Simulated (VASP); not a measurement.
InSb, 4 atoms in the cell. The structure is orthorhombic, space group Imm2 (No. 44). The conventional cell has a = 4.581 Å, b = 4.631 Å, c = 6.479 Å, α = 90.00°, β = 90.00°, γ = 90.00°. Within 3.7 Å of In (site symmetry mm2) lie 4 Sb at 2.81 to 2.82 Å. Within 3.7 Å of Sb (site symmetry mm2) lie 4 In at 2.81 to 2.82 Å. 

- Program: VASP 6.6.1
- Task: single point
- Functional: PBEsol
- Potentials or basis: VASP PAW PBE potentials, release 64 (In_d, Sb)
- Cutoff: 500 eV
- k mesh: 10 × 8 × 10
- Occupations: gaussian, width 0.1 eV
- Spin: no spin polarisation
- Dipole correction: no
- Further INCAR settings: ALGO = Normal; EDIFF = 1e-06; NBANDS = 26

Potentials or basis: VASP PAW PBE potentials, release 64 (In_d, Sb).

Command:

```console
$ cat potpaw_PBE.64/In_d/POTCAR potpaw_PBE.64/Sb/POTCAR > POTCAR
$ mpirun -np 1 vasp_std > vasp.out
```

Hardware: 1 thread of Oxide Virtual Turin-like Processor, on a shared host.

**Question.** How long does it take, and how much memory?

**Answer.** Run time: 14 min on 1 thread of Oxide Virtual Turin-like Processor (shared host), peak memory 0.59 GiB. Counts: scf iterations 13, k points 180.
